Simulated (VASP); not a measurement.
# Ti2Al3N5 (R-3m) in VASP: single point with PBE

Aim: the single point of Ti2Al3N5 with PBE.

All numbers are computed with VASP 6.6.1; they aren't measurements. Logs are shortened: lines on timing, memory, paths and dates and some standing lists are left out, and cuts for length are marked.

**1. The cell of the first run**

Symmetry: R-3m, No. 166, trigonal system. The conventional cell has a = 2.913 Å, b = 2.913 Å, c = 36.489 Å, α = 90.00°, β = 90.00°, γ = 120.00°. Ti (site symmetry 3m) has 6 N at 2.13 to 2.14 Å within 2.8 Å. Within 2.7 Å of Al (site symmetry 3m) lie 6 N at 2.03 to 2.05 Å. Within 2.7 Å of Al (site symmetry -3m) lie 6 N at 2.03 Å. Within 2.7 Å of N (site symmetry 3m) lie 3 Al at 2.03 Å and 3 Ti at 2.14 Å. Within 2.7 Å of N (site symmetry -3m) lie 6 Al at 2.05 Å. Within 2.7 Å of N (site symmetry 3m) lie 3 Al at 2.03 Å and 3 Ti at 2.13 Å.

**2. Single point, PBE, collinear spin**

File INCAR:

```
SYSTEM = Ti2Al3N5
  ALGO = Normal
  EDIFF = 1E-6
  ENCUT = 520
  GGA = PE
  ISIF = 2
  ISMEAR = 0
  ISPIN = 2
  LASPH = .True.
  LCHARG = .False.
  LMAXMIX = 4
  LORBIT = 11
  LREAL = .False.
  LWAVE = .False.
  MAGMOM = 1 1 0 0 0 0 0 0 0 0
  NBANDS = 44
  NELM = 150
  PREC = Accurate
  SIGMA = 0.1
```

File KPOINTS:

```
k-points
0
Gamma
  6 6 6
  0 0 0
```

File POSCAR:

```
Ti2Al3N5
1.0
    1.4567499849      0.8410549959     12.1630904452
   -1.4567499849      0.8410549959     12.1630904452
    0.0000000000     -1.6821099918     12.1630904452
Ti Al N
2 3 5
Direct
    0.0995452684      0.0995452684      0.0995452684
    0.9004547316      0.9004547316      0.9004547316
    0.6989386691      0.6989386691      0.6989386691
    0.3010613309      0.3010613309      0.3010613309
    0.5000000000      0.5000000000      0.5000000000
    0.3967382510      0.3967382510      0.3967382510
    0.0000000000      0.0000000000      0.0000000000
    0.6032617490      0.6032617490      0.6032617490
    0.1978933419      0.1978933419      0.1978933419
    0.8021066581      0.8021066581      0.8021066581
```

Potentials or basis: VASP PAW PBE potentials, release 64 (Ti_sv, Al, N).

Launch:

```sh
$ cat potpaw_PBE.64/Ti_sv/POTCAR potpaw_PBE.64/Al/POTCAR potpaw_PBE.64/N/POTCAR > POTCAR
$ mpirun -np 1 vasp_std > vasp.out
```

OUTCAR:

```text
SYSTEM = Ti2Al3N5
   EDIFF = 1E-6
   ENCUT = 520
   GGA = PE
   ISIF = 2
   ISMEAR = 0
   ISPIN = 2
   LASPH = .True.
   LORBIT = 11
   LREAL = .False.
   NELM = 150
   PREC = Accurate

 ion  position               nearest neighbor table
   1  0.100  0.100  0.100-  10 2.13  10 2.13  10 2.13   6 2.14   6 2.14   6 2.14   5 2.97   5 2.97
                             5 2.97   3 2.98   3 2.98   3 2.98
   2  0.900  0.900  0.900-   9 2.13   9 2.13   9 2.13   8 2.14   8 2.14   8 2.14   5 2.97   5 2.97
                             5 2.97   4 2.98   4 2.98   4 2.98
   3  0.699  0.699  0.699-   6 2.03   6 2.03   6 2.03   7 2.05   7 2.05   7 2.05   4 2.89   4 2.89
                             4 2.89   1 2.98   1 2.98   1 2.98
   4  0.301  0.301  0.301-   8 2.03   8 2.03   8 2.03   7 2.05   7 2.05   7 2.05   3 2.89   3 2.89
                             3 2.89   2 2.98   2 2.98   2 2.98
   5  0.500  0.500  0.500-   9 2.03  10 2.03   9 2.03   9 2.03  10 2.03  10 2.03   2 2.97   1 2.97
                             2 2.97   1 2.97   2 2.97   1 2.97
   6  0.397  0.397  0.397-   3 2.03   3 2.03   3 2.03   1 2.14   1 2.14   1 2.14
   7  0.000  0.000  0.000-   3 2.05   4 2.05   3 2.05   3 2.05   4 2.05   4 2.05
   8  0.603  0.603  0.603-   4 2.03   4 2.03   4 2.03   2 2.14   2 2.14   2 2.14
   9  0.198  0.198  0.198-   5 2.03   5 2.03   5 2.03   2 2.13   2 2.13   2 2.13
  10  0.802  0.802  0.802-   5 2.03   5 2.03   5 2.03   1 2.13   1 2.13   1 2.13

  LATTYP: Found a trigonal (rhomboedric) cell.
 ALAT       =    12.2788543115
 COS(alpha) =     0.9718496145

  Lattice vectors:

 A1 = (   1.4567499849,   0.8410549959,  12.1630904452)
 A2 = (  -1.4567499849,   0.8410549959,  12.1630904452)
 A3 = (   0.0000000000,  -1.6821099918,  12.1630904452)

Analysis of symmetry for initial positions (statically):
=====================================================================
 Subroutine PRICEL returns:
 Original cell was already a primitive cell.

 Routine SETGRP: Setting up the symmetry group for a
 trigonal (rhombohedral) supercell.

 Subroutine GETGRP returns: Found 12 space group operations
 (whereof 12 operations were pure point group operations)
 out of a pool of 12 trial point group operations.

The static configuration has the point symmetry D_3d.

Analysis of symmetry for dynamics (positions and initial velocities):
=====================================================================
 Subroutine PRICEL returns:
 Original cell was already a primitive cell.

 Routine SETGRP: Setting up the symmetry group for a
 trigonal (rhombohedral) supercell.

 Subroutine GETGRP returns: Found 12 space group operations
 (whereof 12 operations were pure point group operations)
 out of a pool of 12 trial point group operations.

[... 185 lines left out ...]

 spin component 1

 k-point     1 :       0.0000    0.0000    0.0000
  band No.  band energies     occupation
      1     -46.4588      1.00000
      2     -46.4587      1.00000
      3     -22.7937      1.00000
      4     -22.7910      1.00000
      5     -22.4584      1.00000
      6     -22.4584      1.00000
[... 1045 lines left out ...]
     40      17.8947      0.00000
     41      18.2511      0.00000

 [... further k-points ...]

 spin component 2

 k-point     1 :       0.0000    0.0000    0.0000
  band No.  band energies     occupation
      1     -46.4587      1.00000
      2     -46.4587      1.00000
      3     -22.7936      1.00000
      4     -22.7909      1.00000
      5     -22.4583      1.00000
      6     -22.4583      1.00000
[... 1045 lines left out ...]
     40      17.8948      0.00000
     41      18.2513      0.00000

 [... further k-points ...]

 [bands above 41 left out]

------------------------ aborting loop because EDIFF is reached ----------------------------------------

  FORCE on cell =-STRESS in cart. coord.  units (eV):
  Direction    XX          YY          ZZ          XY          YZ          ZX
  --------------------------------------------------------------------------------------
  -------------------------------------------------------------------------------------
  Total        0.0288697      0.0288697      0.0354130      0.0000000     -0.0000000      0.0000000
  in kB        0.5173072      0.5173072      0.6345548      0.0000000     -0.0000000      0.0000000
  external PRESSURE =       0.5563897 kB  Pullay stress =       0.0000000 kB

 VOLUME and BASIS-vectors are now :
 -----------------------------------------------------------------------------
  energy-cutoff  :      520.00
  volume of cell :       89.41
      direct lattice vectors                 reciprocal lattice vectors
     1.456749985  0.841054996 12.163090445     0.343229796  0.198163815  0.027405316
    -1.456749985  0.841054996 12.163090445    -0.343229796  0.198163815  0.027405316
     0.000000000 -1.682109992 12.163090445     0.000000000 -0.396327630  0.027405316

 POSITION                                       TOTAL-FORCE (eV/Angst)
 -----------------------------------------------------------------------------------
      0.00000      0.00000      3.63233         0.000000     -0.000000     -0.001913
      0.00000      0.00000     32.85694         0.000000     -0.000000      0.001913
      0.00000      0.00000     25.50376         0.000000     -0.000000     -0.000098
      0.00000      0.00000     10.98551         0.000000     -0.000000      0.000098
      0.00000      0.00000     18.24464        -0.000000     -0.000000     -0.000000
      0.00000      0.00000     14.47669         0.000000     -0.000000     -0.032689
      0.00000      0.00000      0.00000         0.000000     -0.000000     -0.000000
      0.00000      0.00000     22.01258         0.000000      0.000000      0.032689
      0.00000      0.00000      7.22098         0.000000      0.000000     -0.031628
      0.00000      0.00000     29.26829         0.000000     -0.000000      0.031628
 -----------------------------------------------------------------------------------
    total drift:                                0.000000     -0.000000      0.000000

  FREE ENERGIE OF THE ION-ELECTRON SYSTEM (eV)
  ---------------------------------------------------
  free  energy   TOTEN  =       -81.9062336964 eV

  energy  without entropy=      -81.8935004498  energy(sigma->0) =      -81.89986707

 total charge

# of ion       s       p       d       tot
------------------------------------------
    1        2.190   6.228   1.956  10.374
    2        2.190   6.228   1.956  10.374
    3        0.313   0.384   0.000   0.697
    4        0.313   0.384   0.000   0.697
    5        0.313   0.386   0.000   0.699
    6        1.232   2.570   0.000   3.802
    7        1.219   2.610   0.000   3.830
    8        1.232   2.570   0.000   3.802
    9        1.232   2.568   0.000   3.800
   10        1.232   2.568   0.000   3.800
--------------------------------------------------
tot         11.467  26.496   3.913  41.875

 magnetization (x)

# of ion       s       p       d       tot
------------------------------------------
    1        0.000  -0.000   0.000   0.000
    2        0.000  -0.000   0.000   0.000
    3        0.000   0.000   0.000   0.000
    4        0.000   0.000   0.000   0.000
    5        0.000   0.000   0.000   0.000
    6       -0.000  -0.000   0.000  -0.000
    7       -0.000  -0.000   0.000  -0.000
    8       -0.000  -0.000   0.000  -0.000
    9        0.000  -0.000   0.000  -0.000
   10        0.000  -0.000   0.000  -0.000
--------------------------------------------------
tot          0.000  -0.000   0.000   0.000
```

OSZICAR:

```text
N       E                     dE             d eps       ncg     rms          rms(c)
DAV:   1     0.635262863087E+03    0.63526E+03   -0.26830E+04  5632   0.146E+03
DAV:   2    -0.199089691955E+01   -0.63725E+03   -0.59420E+03  5820   0.429E+02
DAV:   3    -0.912243863566E+02   -0.89233E+02   -0.86807E+02  7676   0.150E+02
DAV:   4    -0.975361805272E+02   -0.63118E+01   -0.62768E+01  8200   0.373E+01
DAV:   5    -0.977927674702E+02   -0.25659E+00   -0.25643E+00  8000   0.640E+00    0.291E+01
DAV:   6    -0.818079245311E+02    0.15985E+02   -0.64412E+01  7724   0.567E+01    0.931E+00
DAV:   7    -0.820276791135E+02   -0.21975E+00   -0.12235E+01  7208   0.258E+01    0.870E+00
DAV:   8    -0.819127218705E+02    0.11496E+00   -0.50730E-01  7068   0.507E+00    0.573E+00
DAV:   9    -0.819088154340E+02    0.39064E-02   -0.41866E-01  7964   0.450E+00    0.122E+00
DAV:  10    -0.819027635657E+02    0.60519E-02   -0.67861E-02  7024   0.219E+00    0.554E-01
DAV:  11    -0.819045868004E+02   -0.18232E-02   -0.57153E-03  7104   0.449E-01    0.375E-01
DAV:  12    -0.819057292856E+02   -0.11425E-02   -0.28543E-03  6792   0.360E-01    0.130E-01
DAV:  13    -0.819060262438E+02   -0.29696E-03   -0.47121E-04  7836   0.137E-01    0.843E-02
DAV:  14    -0.819061339717E+02   -0.10773E-03   -0.29889E-04  7064   0.130E-01    0.468E-02
DAV:  15    -0.819062100590E+02   -0.76087E-04   -0.67535E-05  7220   0.397E-02    0.261E-02
DAV:  16    -0.819062288716E+02   -0.18813E-04   -0.26598E-05  7016   0.236E-02    0.139E-02
DAV:  17    -0.819062329467E+02   -0.40752E-05   -0.44588E-06  6308   0.114E-02    0.661E-03
DAV:  18    -0.819062336964E+02   -0.74964E-06   -0.19899E-06  4584   0.828E-03
   1 F= -.81906234E+02 E0= -.81899867E+02  d E =-.127332E-01  mag=     0.0001
```

Run time: 58 min. Hardware: 1 thread of Intel Xeon 6975P-C (Granite Rapids), shared host; peak memory 2.1 GiB.

What came out:

```
Free energy                                           : -81.9062 eV
Pressure                                              : 0.1 GPa
Largest force                                         : 0.033 eV/Å
Band gap on the k mesh                                : zero (filled and empty bands overlap)
Net moment                                            : 0.00 μB per cell
Valence electrons inside the program's atomic spheres : Ti 10.37; Al 0.70; N 3.80, 3.83 (each value once)
```

Forces on the atoms (eV/Å):
```
Ti   0.000  0.000 -0.002
Ti   0.000  0.000  0.002
Al   0.000  0.000  0.000
Al   0.000  0.000  0.000
Al   0.000  0.000  0.000
N    0.000  0.000 -0.033
N    0.000  0.000  0.000
N    0.000  0.000  0.033
N    0.000  0.000 -0.032
N    0.000  0.000  0.032
```

Caveat: the k points lie up to 0.42 Å⁻¹ apart, too coarse for converged energies and pressures of a metal.
